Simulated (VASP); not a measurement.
# Ga2AsP (P-4m2) in VASP: settings compared

Ga2AsP is run at these levels: r2SCAN, PBE; tasks: single point.

All numbers are computed with VASP 6.6.1; they aren't measurements. Logs are shortened: lines on timing, memory, paths and dates and some standing lists are left out, and cuts for length are marked.

## 1. The cell of the first run

The structure is tetragonal, space group P-4m2 (No. 115). Conventional cell: a = 3.932 Å, b = 3.932 Å, c = 11.104 Å, α = 90.00°, β = 90.00°, γ = 90.00°. P (site symmetry 2mm) has 4 Ga at 2.38 Å within 3.1 Å. Ga (site symmetry -4m2) has 4 P at 2.38 Å within 3.1 Å. Within 3.1 Å of Ga (site symmetry 2mm) lie 2 P at 2.38 Å and 2 As at 2.44 Å. Within 3.2 Å of Ga (site symmetry -4m2) lie 4 As at 2.43 Å. Within 3.2 Å of As (site symmetry 2mm) lie 4 Ga at 2.43 to 2.44 Å.

## 2. Single point, r2SCAN

Input file POSCAR:

```
Ga2AsP
1.0
    3.9320886952      0.0000000000      0.0000000000
    0.0000000000      3.9320886952      0.0000000000
    0.0000000000      0.0000000000     11.1039089601
P Ga As
2 4 2
Direct
    0.5000000000      0.0000000000      0.1207086257
    0.0000000000      0.5000000000      0.8792913743
    0.5000000000      0.5000000000      0.0000000000
    0.0000000000      0.0000000000      0.7587346624
    0.5000000000      0.5000000000      0.5000000000
    0.0000000000      0.0000000000      0.2412653376
    0.5000000000      0.0000000000      0.6292649910
    0.0000000000      0.5000000000      0.3707350090
```

Input file INCAR.step1:

```
SYSTEM = Ga2AsP
PREC = Accurate ; ENCUT = 520
ISMEAR = 0 ; SIGMA = 0.01
LREAL = .FALSE. ; LASPH = .TRUE.
NELM = 60 ; NBANDS = 46
GGA = PE ; ALGO = Normal
EDIFF = 1E-4 ; LWAVE = .TRUE.
LCHARG = .FALSE.
```

Input file INCAR.step2:

```
SYSTEM = Ga2AsP
PREC = Accurate ; ENCUT = 520
EDIFF = 1E-6 ; ISMEAR = 0
SIGMA = 0.01 ; LREAL = .FALSE.
LASPH = .TRUE. ; NELM = 60
ALGO = Normal ; ISIF = 2
LWAVE = .FALSE. ; LCHARG = .TRUE.
METAGGA = R2SCAN ; LMIXTAU = .TRUE.
LELF = .TRUE. ; LVHAR = .TRUE.
NBANDS = 46 ; ISTART = 1
```

Input file KPOINTS:

```
Automatic mesh
0
G
  6 6 2
  0 0 0
```

Potentials or basis: VASP PAW PBE potentials, release 64 (P, Ga_d, As).

Launch:

```sh
> cat potpaw_PBE.64/P/POTCAR potpaw_PBE.64/Ga_d/POTCAR potpaw_PBE.64/As/POTCAR > POTCAR
> cp INCAR.step1 INCAR
> mpirun -np 1 vasp_std > vasp.out
> cp INCAR.step2 INCAR
> mpirun -np 1 vasp_std > vasp.out
```

OUTCAR:

```text
SYSTEM = Ga2AsP
   PREC = Accurate
   ENCUT = 520
   EDIFF = 1E-6
   ISMEAR = 0
   LREAL = .FALSE.
   LASPH = .TRUE.
   NELM = 60
   ISIF = 2
   METAGGA = R2SCAN
   ISTART = 1

 ion  position               nearest neighbor table
   1  0.500  0.000  0.121-   6 2.38   6 2.38   3 2.38   3 2.38
   2  0.000  0.500  0.879-   4 2.38   4 2.38   3 2.38   3 2.38
   3  0.500  0.500  0.000-   1 2.38   2 2.38   1 2.38   2 2.38
   4  0.000  0.000  0.759-   2 2.38   2 2.38   7 2.44   7 2.44
   5  0.500  0.500  0.500-   7 2.43   8 2.43   7 2.43   8 2.43
   6  0.000  0.000  0.241-   1 2.38   1 2.38   8 2.44   8 2.44
   7  0.500  0.000  0.629-   5 2.43   5 2.43   4 2.44   4 2.44
   8  0.000  0.500  0.371-   5 2.43   5 2.43   6 2.44   6 2.44

  LATTYP: Found a simple tetragonal cell.
 ALAT       =     3.9320886952
 C/A-ratio  =     2.8239212848

  Lattice vectors:

 A1 = (   3.9320886952,   0.0000000000,   0.0000000000)
 A2 = (   0.0000000000,   3.9320886952,   0.0000000000)
 A3 = (   0.0000000000,   0.0000000000,  11.1039089601)

Analysis of symmetry for initial positions (statically):
=====================================================================
 Subroutine PRICEL returns:
 Original cell was already a primitive cell.

 Routine SETGRP: Setting up the symmetry group for a
 simple tetragonal supercell.

 Subroutine GETGRP returns: Found  8 space group operations
 (whereof  8 operations were pure point group operations)
 out of a pool of 16 trial point group operations.

The static configuration has the point symmetry D_2d.

Analysis of symmetry for dynamics (positions and initial velocities):
=====================================================================
 Subroutine PRICEL returns:
 Original cell was already a primitive cell.

 Routine SETGRP: Setting up the symmetry group for a
 simple tetragonal supercell.

 Subroutine GETGRP returns: Found  8 space group operations
 (whereof  8 operations were pure point group operations)
 out of a pool of 16 trial point group operations.

The dynamic configuration has the point symmetry D_2d.

 Subroutine INISYM returns: Found  8 space group operations
 (whereof  8 operations are pure point group operations),
 and found     1 'primitive' translations

----------------------------------------------------------------------------------------

                                     Primitive cell

  volume of cell :     171.6811

  direct lattice vectors                    reciprocal lattice vectors
     3.932088695  0.000000000  0.000000000     0.254317763  0.000000000  0.000000000
     0.000000000  3.932088695  0.000000000     0.000000000  0.254317763  0.000000000
     0.000000000  0.000000000 11.103908960     0.000000000  0.000000000  0.090058375

  length of vectors
     3.932088695  3.932088695 11.103908960     0.254317763  0.254317763  0.090058375

  position of ions in fractional coordinates (direct lattice)
     0.500000000  0.000000000  0.120708626
     0.000000000  0.500000000  0.879291374
     0.500000000  0.500000000  0.000000000
     0.000000000  0.000000000  0.758734662
     0.500000000  0.500000000  0.500000000
     0.000000000  0.000000000  0.241265338
     0.500000000  0.000000000  0.629264991
     0.000000000  0.500000000  0.370735009

  ion indices of the primitive-cell ions
   primitive index   ion index
                 1           1
                 2           2
                 3           3
                 4           4
                 5           5
                 6           6
                 7           7
                 8           8

----------------------------------------------------------------------------------------

 KPOINTS: Automatic mesh

Automatic generation of k-mesh.
 Grid dimensions read from file:
 generate k-points for:    6    6    2

 Generating k-lattice:

  Cartesian coordinates                     Fractional coordinates (reciprocal lattice)
     0.042386294  0.000000000  0.000000000     0.166666667  0.000000000  0.000000000
     0.000000000  0.042386294  0.000000000     0.000000000  0.166666667  0.000000000
     0.000000000  0.000000000  0.045029188     0.000000000  0.000000000  0.500000000

  Length of vectors
     0.042386294  0.042386294  0.045029188

  Shift w.r.t. Gamma in fractional coordinates (k-lattice)
     0.000000000  0.000000000  0.000000000

 Subroutine IBZKPT returns following result:
 ===========================================

 Found     20 irreducible k-points:

 Following reciprocal coordinates:
            Coordinates               Weight
  0.000000  0.000000  0.000000      1.000000
  0.166667  0.000000  0.000000      4.000000
  0.333333  0.000000  0.000000      4.000000
  0.500000  0.000000  0.000000      2.000000
  0.166667  0.166667  0.000000      4.000000
  0.333333  0.166667  0.000000      8.000000
[... 12 lines left out ...]
  0.500000  0.333333  0.500000      4.000000
  0.500000  0.500000  0.500000      1.000000
[... 28 lines left out ...]
   PSTRESS=    0.0 pullay stress
   NELECT =      72.0000    total number of electrons
   NUPDOWN=      -1.0000    fix difference up-down
   EMIN   =  10.00;   EMAX   =-10.00  energy-range for DOS
   EFERMI =   0.00;   METHOD = LEGACY
   ISMEAR =     0;   SIGMA  =   0.01  broadening in eV -4-tet -1-fermi 0-gaus
   EFERMI_NEDOS =   21; number of points for ismear=-14 and -15
   IALGO  =     38    algorithm
   IMIX   =      4    mixing-type and parameters
     AMIX     =   0.40;   BMIX     =  1.00
     AMIX_MAG =   1.60;   BMIX_MAG =  1.00
  volume/ion in A,a.u.               =      21.46       144.82
  Fermi-wavevector in a.u.,A,eV,Ry     =   1.225401  2.315672 20.430605  1.501607
  Thomas-Fermi vector in A             =   2.360440
   LORBIT       =      0    0 simple, 1 ext, 2 COOP (PROOUT), +10 PAW based schemes
   METAGGA = R2SCAN    functional components
   LHFCALC =     F    Hartree Fock is set to
   AEXX    =    0.0000 exact exchange contribution
   IVDW    =     0    specifies the selected vdW correction
   LEPSILON=     F    determine dielectric tensor
   LRPA    =     F    only Hartree local field effects (RPA)
 non-spin polarized calculation
 Gauss-broadening in eV      SIGMA  =   0.01
  energy-cutoff  :      520.00
  volume of cell :      171.68
 maximum number of plane-waves:      4650
 NGX is ok and might be reduce to    30
   NGX = 15   NGY = 15   NGZ = 41

 number of electron      71.9999959 magnetization

 Free energy of the ion-electron system (eV)
  ---------------------------------------------------
  ext. energy  EPLUGINS =         0.00000000
  ---------------------------------------------------
  free energy    TOTEN  =       -96.95769608 eV

  energy without entropy =      -96.95769608  energy(sigma->0) =      -96.95769608

 E-fermi :   4.1775     XC(G=0): -10.3859

 val. band max:        4.0637584982   @ k =   0.0000   0.0000   0.0000
 cond. band min:       5.6350976757   @ k =   0.0000   0.0000   0.0000
 fundamental gap:      1.5713391775
 Fermi energy:         4.1774560474

 k-point     1 :       0.0000    0.0000    0.0000
  band No.  band energies     occupation
      1     -11.2235      2.00000
      2     -11.1620      2.00000
      3     -11.1571      2.00000
      4     -11.1101      2.00000
      5     -11.1101      2.00000
      6     -11.0829      2.00000
[... 38 lines left out ...]
     45       8.1437      0.00000
     46       8.2726      0.00000

 k-point     2 :       0.1667    0.0000    0.0000
  band No.  band energies     occupation
      1     -11.2170      2.00000
      2     -11.1651      2.00000
      3     -11.1585      2.00000
      4     -11.1210      2.00000
      5     -11.1076      2.00000
      6     -11.0790      2.00000
[... 38 lines left out ...]
     45       8.5012      0.00000
     46       9.1698      0.00000

 k-point     3 :       0.3333    0.0000    0.0000
  band No.  band energies     occupation
      1     -11.2054      2.00000
      2     -11.1786      2.00000
      3     -11.1675      2.00000
      4     -11.1437      2.00000
      5     -11.1025      2.00000
      6     -11.0795      2.00000
[... 822 lines left out ...]
     45      11.5101      0.00000
     46      11.5890      0.00000

 k-point    20 :       0.5000    0.5000    0.5000
  band No.  band energies     occupation
      1     -11.2232      2.00000
      2     -11.2232      2.00000
      3     -11.1961      2.00000
      4     -11.1961      2.00000
      5     -11.0630      2.00000
      6     -11.0516      2.00000
[... 38 lines left out ...]
     45      12.8078      0.00000
     46      12.8490      0.00000

------------------------ aborting loop because EDIFF is reached ----------------------------------------

  FORCE on cell =-STRESS in cart. coord.  units (eV):
  Direction    XX          YY          ZZ          XY          YZ          ZX
  --------------------------------------------------------------------------------------
  -------------------------------------------------------------------------------------
  Total        0.0122273      0.0122273      0.0421962      0.0000000      0.0000000      0.0000000
  in kB        0.1141089      0.1141089      0.3937873      0.0000000      0.0000000      0.0000000
  external PRESSURE =       0.2073350 kB  Pullay stress =       0.0000000 kB

 VOLUME and BASIS-vectors are now :
 -----------------------------------------------------------------------------
  energy-cutoff  :      520.00
  volume of cell :      171.68
      direct lattice vectors                 reciprocal lattice vectors
     3.932088695  0.000000000  0.000000000     0.254317763  0.000000000  0.000000000
     0.000000000  3.932088695  0.000000000     0.000000000  0.254317763  0.000000000
     0.000000000  0.000000000 11.103908960     0.000000000  0.000000000  0.090058375

 POSITION                                       TOTAL-FORCE (eV/Angst)
 -----------------------------------------------------------------------------------
      1.96604      0.00000      1.34034        -0.000000      0.000000     -0.001840
      0.00000      1.96604      9.76357        -0.000000      0.000000      0.001840
      1.96604      1.96604      0.00000        -0.000000     -0.000000     -0.000000
      0.00000      0.00000      8.42492        -0.000000      0.000000      0.009276
      1.96604      1.96604      5.55195         0.000000     -0.000000     -0.000000
      0.00000      0.00000      2.67899        -0.000000      0.000000     -0.009276
      1.96604      0.00000      6.98730        -0.000000      0.000000      0.001492
      0.00000      1.96604      4.11661        -0.000000      0.000000     -0.001492
 -----------------------------------------------------------------------------------
    total drift:                                0.000000      0.000000      0.000000

  FREE ENERGIE OF THE ION-ELECTRON SYSTEM (eV)
  ---------------------------------------------------
  free  energy   TOTEN  =       -96.9576960784 eV

  energy  without entropy=      -96.9576960784  energy(sigma->0) =      -96.95769608
```

Run time: 5.4 min. Hardware: 1 thread of Intel Xeon 6975P-C (Granite Rapids), shared host; peak memory 0.37 GiB.

What came out:

- Free energy: -96.9577 eV
- Pressure: 0.0 GPa
- Largest force: 0.009 eV/Å
- Band gap on the k mesh: 1.57 eV

Forces on the atoms (eV/Å):
```
P    0.000  0.000 -0.002
P    0.000  0.000  0.002
Ga   0.000  0.000  0.000
Ga   0.000  0.000  0.009
Ga   0.000  0.000  0.000
Ga   0.000  0.000 -0.009
As   0.000  0.000  0.001
As   0.000  0.000 -0.001
```

Levels at points of the mesh, in eV from the valence-band top:
```tsv
k point	band 33	band 34	band 35	band 36	band 37	band 38	band 39	band 40
(0.00, 0.00, 0.00)	-1.71	-0.04	0.00	0.00	1.57	1.76	1.80	2.32
(0.50, 0.00, 0.00)	-1.21	-1.21	-0.96	-0.94	1.63	1.63	3.23	3.23
(0.50, 0.50, 0.00)	-2.80	-2.80	-2.80	-2.80	1.80	1.80	2.00	2.00
(0.00, 0.00, 0.50)	-0.87	-0.87	-0.51	-0.51	1.65	1.78	2.63	2.71
(0.50, 0.00, 0.50)	-1.57	-1.56	-0.96	-0.95	2.55	2.56	2.77	2.77
(0.50, 0.50, 0.50)	-3.25	-3.20	-3.09	-3.09	2.79	2.79	3.09	3.09
```

Caveat: the PAW data sets were made with another functional, which shifts forces and pressure a little. A k mesh can miss the band edges.

## 3. Single point, PBE (20.89 Å³/atom)

This run uses another cell than the first one, of 20.89 Å³/atom.

Input file INCAR:

```
ALGO     = Normal         # electronic algorithm
EDIFF    = 1E-6           # SCF threshold, eV
ENCUT    = 520            # plane-wave cutoff, eV
GGA      = PE             # functional
ISIF     = 2              # what is computed and relaxed
ISMEAR   = 0              # smearing method
LASPH    = T              # aspherical terms in the spheres
LCHARG   = F              # write CHGCAR
LREAL    = F              # projectors in reciprocal space
LWAVE    = F              # write WAVECAR
NBANDS   = 46             # bands
NELM     = 100            # most SCF steps
PREC     = Accurate       # precision mode
SIGMA    = 0.01           # smearing width, eV
```

Input file KPOINTS:

```
k-points
0
Gamma
  6 6 2
```

Input file POSCAR:

```
Ga2AsP
1.0
    3.8977782090      0.0000000000      0.0000000000
    0.0000000000      3.8977782090      0.0000000000
    0.0000000000      0.0000000000     11.0025927530
P Ga As
2 4 2
Direct
    0.5000000000      0.0000000000      0.1203587626
    0.0000000000      0.5000000000      0.8796412374
    0.5000000000      0.5000000000      0.0000000000
    0.0000000000      0.0000000000      0.7593580544
    0.5000000000      0.5000000000      0.5000000000
    0.0000000000      0.0000000000      0.2406419456
    0.5000000000      0.0000000000      0.6296054517
    0.0000000000      0.5000000000      0.3703945483
```

Potentials or basis: VASP PAW PBE potentials, release 64 (P, Ga_d, As).

Launch:

```sh
> cat potpaw_PBE.64/P/POTCAR potpaw_PBE.64/Ga_d/POTCAR potpaw_PBE.64/As/POTCAR > POTCAR
> mpirun -np 1 vasp_std > vasp.out
```

It took 91 s on 1 thread of Intel Xeon 6975P-C (Granite Rapids), shared host; peak memory 0.32 GiB.

Results (log left out):

| Property | Result |
| --- | --- |
| Free energy | -34.5474 eV |
| Pressure | 5.0 GPa |
| Largest force | 0.040 eV/Å |
| Band gap on the k mesh | 1.28 eV |

Forces in eV/Å, atoms in the order of the input:
```
P    0.000  0.000  0.007
P    0.000  0.000 -0.007
Ga   0.000  0.000  0.000
Ga   0.000  0.000  0.040
Ga   0.000  0.000  0.000
Ga   0.000  0.000 -0.040
As   0.000  0.000 -0.006
As   0.000  0.000  0.006
```

Levels at points of the mesh, in eV from the valence-band top:
```
           k point  band 32  band 33  band 34  band 35  band 36  band 37  band 38  band 39  band 40  band 41
(0.00, 0.00, 0.00)    -1.71    -1.71    -0.05     0.00     0.00     1.28     1.43     1.48     2.00     2.21
(0.50, 0.00, 0.00)    -1.57    -1.20    -1.20    -0.94    -0.93     1.34     1.34     2.92     2.92     4.58
(0.50, 0.50, 0.00)    -3.55    -2.79    -2.79    -2.79    -2.79     1.47     1.47     1.69     1.69     4.70
(0.00, 0.00, 0.50)    -1.69    -0.88    -0.88    -0.52    -0.52     1.33     1.46     2.31     2.37     2.61
(0.50, 0.00, 0.50)    -2.34    -1.58    -1.57    -0.95    -0.93     2.26     2.27     2.49     2.49     4.39
(0.50, 0.50, 0.50)    -3.32    -3.25    -3.20    -3.10    -3.10     2.46     2.46     2.77     2.77     2.82
```

Caveat: the cell stands under pressure.

## 4. Single point, PBE

Input file INCAR:

```
ALGO     = Normal         # electronic algorithm
EDIFF    = 1E-7           # SCF threshold, eV
ENCUT    = 520            # plane-wave cutoff, eV
GGA      = PE             # functional
ISIF     = 2              # what is computed and relaxed
ISMEAR   = 0              # smearing method
LASPH    = True           # aspherical terms in the spheres
LCHARG   = False          # write CHGCAR
LREAL    = False          # projectors in reciprocal space
LWAVE    = False          # write WAVECAR
NBANDS   = 46             # bands
NELM     = 60             # most SCF steps
PREC     = Accurate       # precision mode
SIGMA    = 0.01           # smearing width, eV
```

KPOINTS is that of step 3.

Input file POSCAR:

```
Ga2AsP
1.0
    3.9320886952      0.0000000000      0.0000000000
    0.0000000000      3.9320886952      0.0000000000
    0.0000000000      0.0000000000     11.1039089601
P Ga As
2 4 2
Direct
    0.5000000000      0.0000000000      0.1207086257
    0.0000000000      0.5000000000      0.8792913743
    0.5000000000      0.5000000000      0.0000000000
    0.0000000000      0.0000000000      0.7587346624
    0.5000000000      0.5000000000      0.5000000000
    0.0000000000      0.0000000000      0.2412653376
    0.5000000000      0.0000000000      0.6292649910
    0.0000000000      0.5000000000      0.3707350090
```

Launch:

```sh
> cat potpaw_PBE.64/P/POTCAR potpaw_PBE.64/Ga_d/POTCAR potpaw_PBE.64/As/POTCAR > POTCAR
> mpirun -np 1 vasp_std > vasp.out
```

Run time: 1.8 min. Hardware: 1 thread of Intel Xeon 6975P-C (Granite Rapids), shared host; peak memory 0.33 GiB.

Results (log left out):

* Free energy: -34.6553 eV
* Pressure: 2.7 GPa
* Largest force: 0.075 eV/Å
* Band gap on the k mesh: 1.08 eV

Forces in eV/Å, atoms in the order of the input:
```
P    0.000  0.000 -0.006
P    0.000  0.000  0.006
Ga   0.000  0.000  0.000
Ga   0.000  0.000  0.075
Ga   0.000  0.000  0.000
Ga   0.000  0.000 -0.075
As   0.000  0.000  0.006
As   0.000  0.000 -0.006
```

Levels at points of the mesh, in eV from the valence-band top:
```csv
k point,band 32,band 33,band 34,band 35,band 36,band 37,band 38,band 39,band 40,band 41
"(0.00, 0.00, 0.00)",-1.65,-1.65,-0.04,0.00,0.00,1.08,1.49,1.52,2.03,2.21
"(0.50, 0.00, 0.00)",-1.50,-1.16,-1.16,-0.92,-0.91,1.27,1.27,2.87,2.88,4.59
"(0.50, 0.50, 0.00)",-3.42,-2.70,-2.69,-2.69,-2.69,1.53,1.53,1.71,1.71,4.69
"(0.00, 0.00, 0.50)",-1.71,-0.84,-0.84,-0.50,-0.50,1.38,1.52,2.30,2.39,2.52
"(0.50, 0.00, 0.50)",-2.28,-1.51,-1.50,-0.92,-0.91,2.20,2.21,2.40,2.40,4.41
"(0.50, 0.50, 0.50)",-3.19,-3.14,-3.09,-2.99,-2.99,2.49,2.49,2.79,2.79,2.81
```

## 5. Summary

| level | cell | gap on the mesh (eV) | pressure (GPa) | largest force (eV/Å) |
| --- | --- | --- | --- | --- |
| r2SCAN | a = 3.932, b = 3.932, c = 11.104 Å, 8 atoms | 1.57 | 0.0 | 0.01 |
| PBE | a = 3.898, b = 3.898, c = 11.003 Å, 8 atoms | 1.28 | 5.0 | 0.04 |
| PBE | a = 3.932, b = 3.932, c = 11.104 Å, 8 atoms | 1.08 | 2.7 | 0.07 |

Alike in all rows: task single point; potentials or basis VASP PAW PBE potentials, release 64 (P, Ga_d, As); no spin polarisation; k mesh 6 × 6 × 2; cutoff (eV) 520; smearing gaussian 0.01 eV.

Caveats: the PAW data sets were made with another functional, which shifts forces and pressure a little (at least some runs); the cell stands under pressure (at least some runs).

Total energies depend on the potentials used, so only differences within one code and one set of settings carry meaning.
